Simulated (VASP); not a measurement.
# AlInN2 (P3m1) in VASP: a series of runs

The runs below take AlInN2 through single point, with PBEsol, HSE06.

All numbers are computed with VASP 6.6.1; they aren't measurements. Logs are shortened: lines on timing, memory, paths and dates and some standing lists are left out, and cuts for length are marked.

## (1) The cell of the first run

Symmetry: P3m1, No. 156, trigonal system. The conventional cell has a = 3.114 Å, b = 3.114 Å, c = 5.576 Å, α = 90.00°, β = 90.00°, γ = 120.00°. Al (site symmetry 3m) has 4 N at 1.89 to 1.90 Å within 2.5 Å. Within 2.5 Å of N (site symmetry 3m) lie 3 Al at 1.89 Å and 1 In at 2.36 Å. N (site symmetry 3m) has 1 Al at 1.90 Å and 3 In at 1.94 Å within 2.5 Å. Within 2.6 Å of In (site symmetry 3m) lie 4 N at 1.94 to 2.36 Å.

## (2) Single point, PBEsol

File INCAR:

```
SYSTEM = AlInN2
ALGO     = Normal         ! electronic algorithm
EDIFF    = 1E-6           ! SCF threshold, eV
ENCUT    = 520            ! plane-wave cutoff, eV
GGA      = PS             ! functional
GGA_COMPAT= .False.      
ISIF     = 2              ! what is computed and relaxed
ISMEAR   = -1             ! smearing method
LASPH    = .True.         ! aspherical terms in the spheres
LCHARG   = .True.         ! write CHGCAR
LELF     = .True.         ! ELF
LREAL    = .False.        ! projectors in reciprocal space
LVHAR    = .True.       
LWAVE    = .False.        ! write WAVECAR
NBANDS   = 21             ! bands
NELM     = 120            ! most SCF steps
PREC     = Accurate       ! precision mode
SIGMA    = 0.05           ! smearing width, eV
```

File KPOINTS:

```
k-points
0
Gamma
  6 6 4
  0 0 0
```

File POSCAR:

```
AlInN2
1.0
    3.1138160000      0.0000000000      0.0000000000
   -1.5569080000      2.6966440000      0.0000000000
    0.0000000000      0.0000000000      5.5760560000
Al N In
1 2 1
Direct
    0.6666670000      0.3333330000      0.4441870000
    0.3333330000      0.6666670000      0.3387270000
    0.6666670000      0.3333330000      0.7855950000
    0.3333330000      0.6666670000      0.9161330000
```

Potentials or basis: VASP PAW PBE potentials, release 64 (Al, N, In_d).

The run is started by

```console
$ cat potpaw_PBE.64/Al/POTCAR potpaw_PBE.64/N/POTCAR potpaw_PBE.64/In_d/POTCAR > POTCAR
$ mpirun -np 1 vasp_std > vasp.out
```

OUTCAR:

```text
SYSTEM = AlInN2
   EDIFF = 1E-6
   ENCUT = 520
   GGA = PS
   ISIF = 2
   ISMEAR = -1
   LASPH = .True.
   LREAL = .False.
   NELM = 120
   PREC = Accurate

 ion  position               nearest neighbor table
   1  0.667  0.333  0.444-   2 1.89   2 1.89   2 1.89   3 1.90   4 3.19   4 3.19   4 3.19   4 3.45
                             4 3.45   4 3.45
   2  0.333  0.667  0.339-   1 1.89   1 1.89   1 1.89   4 2.36
   3  0.667  0.333  0.786-   1 1.90   4 1.94   4 1.94   4 1.94
   4  0.333  0.667  0.916-   3 1.94   3 1.94   3 1.94   2 2.36   1 3.19   1 3.19   1 3.19   1 3.45
                             1 3.45   1 3.45

  LATTYP: Found a hexagonal cell.
 ALAT       =     3.1138160000
 C/A-ratio  =     1.7907467879

  Lattice vectors:

 A1 = (   3.1138160000,   0.0000000000,   0.0000000000)
 A2 = (  -1.5569080000,   2.6966440000,   0.0000000000)
 A3 = (   0.0000000000,   0.0000000000,   5.5760560000)

Analysis of symmetry for initial positions (statically):
=====================================================================
 Subroutine PRICEL returns:
 Original cell was already a primitive cell.

 Routine SETGRP: Setting up the symmetry group for a
 hexagonal supercell.

 Subroutine GETGRP returns: Found  6 space group operations
 (whereof  6 operations were pure point group operations)
 out of a pool of 24 trial point group operations.

The static configuration has the point symmetry C_3v.

Analysis of symmetry for dynamics (positions and initial velocities):
=====================================================================
 Subroutine PRICEL returns:
 Original cell was already a primitive cell.

 Routine SETGRP: Setting up the symmetry group for a
 hexagonal supercell.

 Subroutine GETGRP returns: Found  6 space group operations
 (whereof  6 operations were pure point group operations)
 out of a pool of 24 trial point group operations.

The dynamic configuration has the point symmetry C_3v.

 Subroutine INISYM returns: Found  6 space group operations
 (whereof  6 operations are pure point group operations),
 and found     1 'primitive' translations

----------------------------------------------------------------------------------------

                                     Primitive cell

  volume of cell :      46.8213

  direct lattice vectors                    reciprocal lattice vectors
[... 88 lines left out ...]
   ENCUT  =  520.0 eV  38.22 Ry    6.18 a.u.   5.79  5.79 10.37*2*pi/ulx,y,z
   NELM   =    120;   NELMIN=  2; NELMDL= -5     # of ELM steps
   EDIFF  = 0.1E-05   stopping-criterion for ELM
   LREAL  =      F    real-space projection
   EDIFFG = 0.1E-04   stopping-criterion for IOM
   NSW    =      0    number of steps for IOM
   IBRION =     -1    ionic relax: 0-MD 1-quasi-New 2-CG
   NFREE  =      0    steps in history (QN), initial steepest desc. (CG)
   ISIF   =      2    stress and relaxation
   ISYM   =      2    0-nonsym 1-usesym 2-fastsym
   POTIM  = 0.5000    time-step for ionic-motion
   TEBEG  =    0.0;   TEEND  =   0.0 temperature during run
   PSTRESS=    0.0 pullay stress
   NELECT =      26.0000    total number of electrons
   NUPDOWN=      -1.0000    fix difference up-down
   EMIN   =  10.00;   EMAX   =-10.00  energy-range for DOS
   EFERMI =   0.00;   METHOD = LEGACY
   ISMEAR =    -1;   SIGMA  =   0.05  broadening in eV -4-tet -1-fermi 0-gaus
   EFERMI_NEDOS =   21; number of points for ismear=-14 and -15
   IALGO  =     38    algorithm
   IMIX   =      4    mixing-type and parameters
     AMIX     =   0.40;   BMIX     =  1.00
     AMIX_MAG =   1.60;   BMIX_MAG =  1.00
  volume/ion in A,a.u.               =      11.71        78.99
  Fermi-wavevector in a.u.,A,eV,Ry     =   1.345606  2.542827 24.635479  1.810657
  Thomas-Fermi vector in A             =   2.473506
   LORBIT       =      0    0 simple, 1 ext, 2 COOP (PROOUT), +10 PAW based schemes
   GGA     = PS    functional components
   LHFCALC =     F    Hartree Fock is set to
   AEXX    =    0.0000 exact exchange contribution
   IVDW    =     0    specifies the selected vdW correction
   LEPSILON=     F    determine dielectric tensor
   LRPA    =     F    only Hartree local field effects (RPA)
 non-spin polarized calculation
  energy-cutoff  :      520.00
  volume of cell :       46.82
 maximum number of plane-waves:      1275
 NGX is ok and might be reduce to    24
   NGX = 11   NGY = 11   NGZ = 21

 number of electron      26.0000011 magnetization

 Free energy of the ion-electron system (eV)
  ---------------------------------------------------
  ext. energy  EPLUGINS =         0.00000000
  ---------------------------------------------------
  free energy    TOTEN  =       -25.76104278 eV

  energy without entropy =      -25.76104205  energy(sigma->0) =      -25.76104242

 E-fermi :   8.3802     XC(G=0): -11.5176

 val. band max:        7.8138977958   @ k =   0.0000   0.0000   0.0000
 cond. band min:       8.8818909958   @ k =   0.0000   0.0000   0.0000
 fundamental gap:      1.0679932000
 Fermi energy:         8.3802168930

 k-point     1 :       0.0000    0.0000    0.0000
  band No.  band energies     occupation
      1      -8.7848      2.00000
      2      -6.9489      2.00000
      3      -6.1508      2.00000
      4      -6.1508      2.00000
      5      -5.3070      2.00000
      6      -5.3070      2.00000
[... 565 lines left out ...]
     20      19.2870      0.00000
     21      21.4915      0.00000

------------------------ aborting loop because EDIFF is reached ----------------------------------------

  FORCE on cell =-STRESS in cart. coord.  units (eV):
  Direction    XX          YY          ZZ          XY          YZ          ZX
  --------------------------------------------------------------------------------------
  -------------------------------------------------------------------------------------
  Total       12.3170386     12.3170408     -0.4185662      0.0000000      0.0000000     -0.0000000
  in kB      421.4763366    421.4764120    -14.3229033      0.0000000      0.0000000     -0.0000000
  external PRESSURE =     276.2099484 kB  Pullay stress =       0.0000000 kB

 VOLUME and BASIS-vectors are now :
 -----------------------------------------------------------------------------
  energy-cutoff  :      520.00
  volume of cell :       46.82
      direct lattice vectors                 reciprocal lattice vectors
     3.113816000  0.000000000  0.000000000     0.321149355  0.185415650  0.000000000
    -1.556908000  2.696644000  0.000000000     0.000000000  0.370831300  0.000000000
     0.000000000  0.000000000  5.576056000     0.000000000  0.000000000  0.179338228

 POSITION                                       TOTAL-FORCE (eV/Angst)
 -----------------------------------------------------------------------------------
      1.55691      0.89888      2.47681        -0.000000     -0.000000     -0.735267
     -0.00000      1.79776      1.88876         0.000000     -0.000000     -0.453798
      1.55691      0.89888      4.38052        -0.000000      0.000000     -3.111331
     -0.00000      1.79776      5.10841        -0.000000      0.000000      4.300395
 -----------------------------------------------------------------------------------
    total drift:                                0.000658     -0.000377     -0.001038

  FREE ENERGIE OF THE ION-ELECTRON SYSTEM (eV)
  ---------------------------------------------------
  free  energy   TOTEN  =       -25.7610427805 eV

  energy  without entropy=      -25.7610420513  energy(sigma->0) =      -25.76104242
```

stdout:

```text
POSCAR found type information on POSCAR AlN In
 POSCAR found :  3 types and       4 ions
 scaLAPACK will be used
 -----------------------------------------------------------------------------
|                                                                             |
|                                                                             |
|     You enforced a specific xc type in the INCAR file but a different       |
|     I HOPE YOU KNOW WHAT YOU ARE DOING!                                     |
|                                                                             |
 -----------------------------------------------------------------------------

 LDA part: xc-table for (Slater+PW92), standard interpolation
 POSCAR, INCAR and KPOINTS ok, starting setup
 FFT: planning ... GRIDC
 FFT: planning ... GRID_SOFT
 FFT: planning ... GRID
 WAVECAR not read
 entering main loop
```

It took 23 s on 1 thread of Intel Xeon 8481C, shared host; peak memory 0.17 GiB.

What came out:

```
Free energy            : -25.7610 eV
Pressure               : 27.6 GPa
Largest force          : 4.300 eV/Å
Band gap on the k mesh : 1.07 eV
```

Forces in eV/Å, atoms in the order of the input:
```
Al   0.000  0.000 -0.735
N    0.000  0.000 -0.454
N    0.000  0.000 -3.111
In   0.000  0.000  4.300
```

Stress tensor (GPa, compression positive):
```
42.15  0.00  0.00
 0.00 42.15  0.00
 0.00  0.00 -1.43
```

Caveat: the stress differs along the axes, from -1 to 42 GPa; the PAW data sets were made with another functional, which shifts forces and pressure a little; spin-orbit coupling is left out, which moves the levels of the heavy elements.

[end of part 1 of 2]
